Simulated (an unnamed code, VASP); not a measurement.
# Two plane-wave programs on Si2C

```
CELL_PARAMETERS angstrom
2.73645 0.00000 0.00000
-1.36823 2.36984 0.00000
0.00000 0.00000 13.32507
ATOMIC_POSITIONS crystal
Si 0.33333 0.66667 0.00000
Si 0.33333 0.66667 0.33333
Si 0.33333 0.66667 0.66667
Si 0.66667 0.33333 0.50000
C 0.66667 0.33333 0.16667
C 0.66667 0.33333 0.83333
```

Alike in both runs: task relaxation of cell and atoms; functional PBE; k mesh 6 × 6 × 2; occupations gaussian, width 0.1 eV; no spin polarisation.

|  | VASP | unnamed code |
| --- | --- | --- |
| version | VASP 6.6.1 | unnamed code |
| potentials or method | VASP PAW PBE potentials, release 64 (Si, C), cutoff 600 eV | scalar-relativistic, plane waves, PAW |
| valence electrons in the cell | 24 | 24 |

|  | VASP | unnamed code | unnamed code less VASP |
| --- | --- | --- | --- |
| gap on the k mesh at the Fermi level, each at its own relaxed structure (eV) | none | none | - |
| relaxed volume (Å³/atom) | 12.10 | 12.06 | -0.037 |
| relaxed cell length with the largest relative difference (Å) | 2.992 | 2.988 | -0.0042 |

A gap of «none» marks a metal or a gap that the smearing closes.

The k mesh is coarse, so the values compare programs but aren't converged. Noted on VASP's run: the volume moved by over 15 %.

How long it took:

- unnamed code: 84 s of wall time on 1 thread of an Intel Xeon at 2.5 GHz (Skylake/Cascade Lake), started by `dft run input.yaml --threads 1 --pin off --max-ram 2560MiB --backend cpu --events-out ev --progress --plain --runs-dir out`.

Each run was timed once on a host shared with other jobs, which can slow it. The unnamed code's time covers its whole relaxation, of 15 steps. The unnamed code was a development build. These times show the scale of the cost.
